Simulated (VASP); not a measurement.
# TiSi4Mo (F222) in VASP: single point with PBE

Aim: the single point of TiSi4Mo with PBE.

All numbers are computed with VASP 6.6.1; they aren't measurements. Logs are shortened: lines on timing, memory, paths and dates and some standing lists are left out, and cuts for length are marked.

### Step 1. The cell of the first run

It takes space group F222 (No. 22, orthorhombic). The conventional cell has a = 4.690 Å, b = 8.287 Å, c = 8.562 Å, α = 90.00°, β = 90.00°, γ = 90.00°. Within 3.4 Å of Ti (site symmetry 222) lie 10 Si at 2.55 to 2.88 Å and 4 Mo at 3.20 Å. Si (site symmetry 2) has 9 Si at 2.49 to 3.24 Å and 2 Ti at 2.55 Å and 3 Mo at 2.69 to 2.82 Å within 3.3 Å. Within 3.3 Å of Si (site symmetry 2) lie 9 Si at 2.49 to 3.24 Å and 2 Ti at 2.55 Å and 3 Mo at 2.69 to 2.82 Å. Within 3.3 Å of Si (site symmetry 2) lie 9 Si at 2.49 to 3.24 Å and 2 Mo at 2.57 Å and 3 Ti at 2.67 to 2.88 Å. Within 3.3 Å of Si (site symmetry 2) lie 9 Si at 2.49 to 3.24 Å and 2 Mo at 2.57 Å and 3 Ti at 2.67 to 2.88 Å. Mo (site symmetry 222) has 10 Si at 2.57 to 2.82 Å and 4 Ti at 3.20 Å within 3.4 Å.

### Step 2. Single point, PBE

Contents of INCAR:

```
PREC = Accurate
ENCUT = 520
EDIFF = 1E-7
ISMEAR = 0
SIGMA = 0.2
LREAL = False
LASPH = True
NELM = 60
ALGO = Normal
ISIF = 2
LWAVE = False
LCHARG = False
GGA = PE
NBANDS = 54
```

Contents of KPOINTS:

```
regular mesh
0
Gamma
  6 6 4
```

Contents of POSCAR:

```
TiSi4Mo
1.0
   -2.3452328000     -4.1433057000      0.0000000000
   -2.3452328000      0.0000000000     -4.2810367000
    4.6904656000     -4.1433057000     -4.2810367000
Ti Si Mo
2 8 2
Direct
    0.8750000000      0.8750000000      0.6250000000
    0.3750000000      0.3750000000      0.1250000000
    0.7392935000      0.4202355000      0.5797645000
    0.2392935000      0.9202355000      0.0797645000
    0.7607065000      0.0797645000      0.9202355000
    0.2607065000      0.5797645000      0.4202355000
    0.8542720000      0.5485760000      0.9514240000
    0.3542720000      0.0485760000      0.4514240000
    0.3957280000      0.7014240000      0.7985760000
    0.8957280000      0.2014240000      0.2985760000
    0.2500000000      0.2500000000      0.7500000000
    0.7500000000      0.7500000000      0.2500000000
```

Potentials or basis: VASP PAW PBE potentials, release 64 (Ti_sv, Si, Mo_sv).

Launch:

```bash
cat potpaw_PBE.64/Ti_sv/POTCAR potpaw_PBE.64/Si/POTCAR potpaw_PBE.64/Mo_sv/POTCAR > POTCAR
mpirun -np 1 vasp_std > vasp.out
```

OUTCAR:

```text
PREC = Accurate
   ENCUT = 520
   EDIFF = 1E-7
   ISMEAR = 0
   LREAL = False
   LASPH = True
   NELM = 60
   ISIF = 2
   GGA = PE

 ion  position               nearest neighbor table
   1  0.875  0.875  0.625-   3 2.55   5 2.55   3 2.55   6 2.55   8 2.67   9 2.67   7 2.67  10 2.67
                             9 2.88   8 2.88  12 3.20  11 3.20  11 3.20  11 3.20
   2  0.375  0.375  0.125-   4 2.55   6 2.55   4 2.55   5 2.55   7 2.67  10 2.67   9 2.67   8 2.67
                            10 2.88   7 2.88  12 3.20  12 3.20  11 3.20  12 3.20
   3  0.739  0.420  0.580-   9 2.49  10 2.49   1 2.55   1 2.55   6 2.64  11 2.69  12 2.69   5 2.78
                             6 2.78  11 2.82
   4  0.239  0.920  0.080-  10 2.49   9 2.49   2 2.55   2 2.55   5 2.64  12 2.69  11 2.69   6 2.78
                             5 2.78  12 2.82
   5  0.761  0.080  0.920-   7 2.49   7 2.49   1 2.55   2 2.55   4 2.64  11 2.69  12 2.69   3 2.78
                             4 2.78  11 2.82
   6  0.261  0.580  0.420-   8 2.49   8 2.49   2 2.55   1 2.55   3 2.64  12 2.69  11 2.69   4 2.78
                             3 2.78  12 2.82
   7  0.854  0.549  0.951-   5 2.49   5 2.49   9 2.53  12 2.57  11 2.57   2 2.67   1 2.67  10 2.84
                             9 2.84   2 2.88
   8  0.354  0.049  0.451-   6 2.49   6 2.49  10 2.53  11 2.57  12 2.57   1 2.67   2 2.67   9 2.84
                            10 2.84   1 2.88
   9  0.396  0.701  0.799-   3 2.49   4 2.49   7 2.53  11 2.57  11 2.57   1 2.67   2 2.67   8 2.84
                             7 2.84   1 2.88
  10  0.896  0.201  0.299-   4 2.49   3 2.49   8 2.53  12 2.57  12 2.57   2 2.67   1 2.67   7 2.84
                             8 2.84   2 2.88
  11  0.250  0.250  0.750-   8 2.57   9 2.57   9 2.57   7 2.57   3 2.69   5 2.69   4 2.69   6 2.69
                             5 2.82   3 2.82   1 3.20   1 3.20   2 3.20   1 3.20
  12  0.750  0.750  0.250-   7 2.57  10 2.57  10 2.57   8 2.57   4 2.69   6 2.69   5 2.69   3 2.69
                             6 2.82   4 2.82   2 3.20   1 3.20   2 3.20   2 3.20

  LATTYP: Found a triclinic cell.
 ALAT       =     5.9577057120
 B/A-ratio  =     0.7991327401
 C/A-ratio  =     1.3705023278
 COS(alpha) =     0.0171486135
 COS(beta)  =     0.3529035959
 COS(gamma) =     0.6052251088

  Lattice vectors:

 A1 = (   0.0000000000,  -4.1433057000,   4.2810367000)
 A2 = (  -2.3452328000,  -4.1433057000,   0.0000000000)
 A3 = (   7.0356984000,  -4.1433057000,   0.0000000000)

Analysis of symmetry for initial positions (statically):
=====================================================================
 Subroutine PRICEL returns following result:

  LATTYP: Found a face centered orthorhombic cell.
 ALAT       =     4.6904656000
 B/A-ratio  =     1.7666927138
 C/A-ratio  =     1.8254207855

  Lattice vectors:

 A1 = (   0.0000000000,  -4.1433057000,  -4.2810367000)
 A2 = (   2.3452328000,   0.0000000000,  -4.2810367000)
 A3 = (   2.3452328000,  -4.1433057000,   0.0000000000)

   2 primitive cells build up your supercell.

 Routine SETGRP: Setting up the symmetry group for a
 triclinic supercell.

 Subroutine GETGRP returns: Found  1 space group operations
 (whereof  1 operations were pure point group operations)
 out of a pool of  2 trial point group operations.

The static configuration has the point symmetry C_1 .

Analysis of symmetry for dynamics (positions and initial velocities):
=====================================================================
 Subroutine PRICEL returns following result:

  LATTYP: Found a face centered orthorhombic cell.
 ALAT       =     4.6904656000
 B/A-ratio  =     1.7666927138
 C/A-ratio  =     1.8254207855

  Lattice vectors:

 A1 = (   0.0000000000,  -4.1433057000,  -4.2810367000)
 A2 = (   2.3452328000,   0.0000000000,  -4.2810367000)
 A3 = (   2.3452328000,  -4.1433057000,   0.0000000000)

   2 primitive cells build up your supercell.

 Routine SETGRP: Setting up the symmetry group for a
 triclinic supercell.

 Subroutine GETGRP returns: Found  1 space group operations
 (whereof  1 operations were pure point group operations)
 out of a pool of  2 trial point group operations.

The dynamic configuration has the point symmetry C_1 .

 Subroutine INISYM returns: Found  1 space group operations
 (whereof  1 operations are pure point group operations),
 and found     2 'primitive' translations

[... 42 lines left out ...]
    -0.017766538 -0.030169147  0.009732845     0.166666667  0.000000000 -0.000000000
    -0.017766538  0.010056382 -0.029198535     0.000000000  0.166666667  0.000000000
     0.026649806 -0.015084574 -0.014599268    -0.000000000 -0.000000000  0.250000000

  Length of vectors
     0.036339449  0.035627730  0.033924846

  Shift w.r.t. Gamma in fractional coordinates (k-lattice)
     0.000000000  0.000000000  0.000000000

 Subroutine IBZKPT returns following result:
 ===========================================

 Found     76 irreducible k-points:

 Following reciprocal coordinates:
            Coordinates               Weight
  0.000000  0.000000  0.000000      1.000000
  0.166667  0.000000 -0.000000      2.000000
  0.333333  0.000000  0.000000      2.000000
  0.500000  0.000000 -0.000000      1.000000
 -0.000000  0.166667  0.000000      2.000000
  0.166667  0.166667  0.000000      2.000000
[... 16 lines left out ...]
  0.333333 -0.000000  0.250000      2.000000
  0.500000 -0.000000  0.250000      2.000000
 [... further k-points ...]
   k-points           NKPTS =     76   k-points in BZ     NKDIM =     76   number of bands    NBANDS=     54
   number of dos      NEDOS =    301   number of ions     NIONS =     12
   total plane-waves  NPLWV =  72576
   dimension x,y,z NGX =    36 NGY =   36 NGZ =   56
   dimension x,y,z NGXF=    72 NGYF=   72 NGZF=  112
   ions per type =               2   8   2
   NGX,Y,Z   is equivalent  to a cutoff of  12.57, 12.26, 12.28 a.u.
   NGXF,Y,Z  is equivalent  to a cutoff of  25.14, 24.52, 24.56 a.u.
 SYSTEM =  unknown system
   PREC   = accura    normal or accurate (medium, high low for compatibility)
   ISTART =      0    job   : 0-new  1-cont  2-samecut
   ICHARG =      2    charge: 1-file 2-atom 10-const
   ISPIN  =      1    spin polarized calculation?
   LNONCOLLINEAR =      F non collinear calculations
   LSORBIT =      F    spin-orbit coupling
   LASPH  =      T    aspherical Exc in radial PAW
   ENCUT  =  520.0 eV  38.22 Ry    6.18 a.u.   8.85  9.08 14.10*2*pi/ulx,y,z
   NELM   =     60;   NELMIN=  2; NELMDL= -5     # of ELM steps
   EDIFF  = 0.1E-06   stopping-criterion for ELM
   LREAL  =      F    real-space projection
   EDIFFG = 0.1E-05   stopping-criterion for IOM
   NSW    =      0    number of steps for IOM
   IBRION =     -1    ionic relax: 0-MD 1-quasi-New 2-CG
   NFREE  =      0    steps in history (QN), initial steepest desc. (CG)
   ISIF   =      2    stress and relaxation
   ISYM   =      2    0-nonsym 1-usesym 2-fastsym
   POTIM  = 0.5000    time-step for ionic-motion
   TEBEG  =    0.0;   TEEND  =   0.0 temperature during run
   PSTRESS=    0.0 pullay stress
   NELECT =      84.0000    total number of electrons
   NUPDOWN=      -1.0000    fix difference up-down
   EMIN   =  10.00;   EMAX   =-10.00  energy-range for DOS
   EFERMI =   0.00;   METHOD = LEGACY
   ISMEAR =     0;   SIGMA  =   0.20  broadening in eV -4-tet -1-fermi 0-gaus
   EFERMI_NEDOS =   21; number of points for ismear=-14 and -15
   IALGO  =     38    algorithm
   IMIX   =      4    mixing-type and parameters
     AMIX     =   0.40;   BMIX     =  1.00
     AMIX_MAG =   1.60;   BMIX_MAG =  1.00
  volume/ion in A,a.u.               =      13.87        93.57
  Fermi-wavevector in a.u.,A,eV,Ry     =   1.303529  2.463312 23.118847  1.699187
  Thomas-Fermi vector in A             =   2.434525
   LORBIT       =      0    0 simple, 1 ext, 2 COOP (PROOUT), +10 PAW based schemes
   GGA     = PE    functional components
   LHFCALC =     F    Hartree Fock is set to
   AEXX    =    0.0000 exact exchange contribution
   IVDW    =     0    specifies the selected vdW correction
   LEPSILON=     F    determine dielectric tensor
   LRPA    =     F    only Hartree local field effects (RPA)
 non-spin polarized calculation
 Gauss-broadening in eV      SIGMA  =   0.20
  energy-cutoff  :      520.00
  volume of cell :      166.40
 maximum number of plane-waves:      4501
   NGX = 17   NGY = 19   NGZ = 29

 number of electron      84.0000004 magnetization

 Free energy of the ion-electron system (eV)
  ---------------------------------------------------
  ext. energy  EPLUGINS =         0.00000000
  ---------------------------------------------------
  free energy    TOTEN  =       -87.02494164 eV

  energy without entropy =      -86.94393124  energy(sigma->0) =      -86.98443644

 E-fermi :  11.2800     XC(G=0): -12.0143

 val. band max:       11.2518220194   @ k =   0.5000   0.5000   0.5000
 cond. band min:      11.2852581813   @ k =   0.3333   0.3333   0.2500
 fundamental gap:      0.0334361619
 Fermi energy:        11.2799886048

 k-point     1 :       0.0000    0.0000    0.0000
  band No.  band energies     occupation
      1     -49.6006      2.00000
      2     -49.6004      2.00000
      3     -45.2813      2.00000
      4     -45.2812      2.00000
      5     -23.7946      2.00000
      6     -23.7931      2.00000
[... 1357 lines left out ...]
     53      14.2934      0.00000
     54      14.4600      0.00000

 [... further k-points ...]

------------------------ aborting loop because EDIFF is reached ----------------------------------------

  FORCE on cell =-STRESS in cart. coord.  units (eV):
  Direction    XX          YY          ZZ          XY          YZ          ZX
  --------------------------------------------------------------------------------------
  -------------------------------------------------------------------------------------
  Total        0.1477223     -0.0250686      0.0724797      0.1135850     -0.0029433      0.0528318
  in kB        1.4223768     -0.2413790      0.6978867      1.0936786     -0.0283398      0.5087028
  external PRESSURE =       0.6262948 kB  Pullay stress =       0.0000000 kB

 VOLUME and BASIS-vectors are now :
 -----------------------------------------------------------------------------
  energy-cutoff  :      520.00
  volume of cell :      166.40
      direct lattice vectors                 reciprocal lattice vectors
    -2.345232800 -4.143305700  0.000000000    -0.106599225 -0.181014884  0.058397070
    -2.345232800  0.000000000 -4.281036700    -0.106599225  0.060338295 -0.175191210
     4.690465600 -4.143305700 -4.281036700     0.106599225 -0.060338295 -0.058397070

 POSITION                                       TOTAL-FORCE (eV/Angst)
 -----------------------------------------------------------------------------------
     -1.17262     -6.21496     -6.42156        -0.000621     -0.007212      0.002219
     -1.17262     -2.07165     -2.14052        -0.000621     -0.007212      0.002219
      0.00000     -5.46526     -4.28104         0.000328     -0.004683     -0.007365
     -2.34523     -1.32195     -4.28104         0.000328     -0.004683     -0.007365
      2.34523     -6.96466     -4.28104         0.000842      0.006640     -0.006542
     -0.00000     -2.82135     -4.28104         0.000842      0.006640     -0.006542
      1.17262     -7.48155     -6.42156         0.001464      0.000024      0.006540
      1.17262     -3.33824     -2.14052         0.001464      0.000024      0.006540
      1.17262     -4.94837     -6.42156        -0.001120     -0.002087      0.008321
     -1.17262     -4.94837     -2.14052        -0.001120     -0.002087      0.008321
      2.34523     -4.14331     -4.28104        -0.000893      0.007318     -0.003173
     -2.34523     -4.14331     -4.28104        -0.000893      0.007318     -0.003173
 -----------------------------------------------------------------------------------
    total drift:                               -0.000010      0.000031     -0.000038

  FREE ENERGIE OF THE ION-ELECTRON SYSTEM (eV)
  ---------------------------------------------------
  free  energy   TOTEN  =       -87.0249416382 eV

  energy  without entropy=      -86.9439312395  energy(sigma->0) =      -86.98443644
```

Run time: 13 min. Hardware: 1 thread of Intel Xeon (Emerald Rapids), shared host; peak memory 0.63 GiB.

What came out:

```yaml
Free_energy: -87.0249 eV
Pressure: 0.1 GPa
Largest_force: 0.009 eV/Å
Band_gap_on_the_k_mesh: zero (bands 42 and 43 overlap by 0.73 eV)
```

Forces on the atoms (eV/Å):
```
Ti  -0.001 -0.007  0.002
Ti  -0.001 -0.007  0.002
Si   0.000 -0.005 -0.007
Si   0.000 -0.005 -0.007
Si   0.001  0.007 -0.007
Si   0.001  0.007 -0.007
Si   0.001  0.000  0.007
Si   0.001  0.000  0.007
Si  -0.001 -0.002  0.008
Si  -0.001 -0.002  0.008
Mo  -0.001  0.007 -0.003
Mo  -0.001  0.007 -0.003
```

Stress tensor (GPa, compression positive):
```
 0.14  0.11  0.05
 0.11 -0.02  0.00
 0.05  0.00  0.07
```

Levels at points of the mesh, in eV from the Fermi level:
```
           k point  band 38  band 39  band 40  band 41  band 42  band 43  band 44  band 45  band 46  band 47
(0.00, 0.00, 0.00)    -1.88    -1.77    -1.07    -0.88    -0.10     0.56     0.89     1.16     1.56     1.98
(0.50, 0.00, 0.00)    -2.17    -1.83    -1.83    -0.39    -0.39     0.63     0.63     1.82     1.82     1.95
(0.00, 0.50, 0.00)    -1.91    -1.82    -1.82    -0.63    -0.63     0.28     0.28     1.20     1.20     1.74
(0.50, 0.50, 0.00)    -1.19    -1.07    -0.88    -0.61    -0.39    -0.10     0.56     0.89     1.49     1.56
(0.00, 0.00, 0.50)    -2.09    -1.89    -1.89    -1.53    -1.53     0.57     0.57     1.92     1.92     2.02
(0.50, 0.00, 0.50)    -1.81    -1.07    -0.88    -0.10    -0.07     0.56     0.60     0.89     1.56     1.98
(0.00, 0.50, 0.50)    -1.63    -1.07    -0.88    -0.55    -0.22    -0.10     0.56     0.89     1.56     1.98
(0.50, 0.50, 0.50)    -1.17    -0.95    -0.95    -0.30    -0.30    -0.03    -0.03     1.00     1.00     1.66
```

The gap in the log of VASP goes by the Fermi energy; the results here count the filled bands.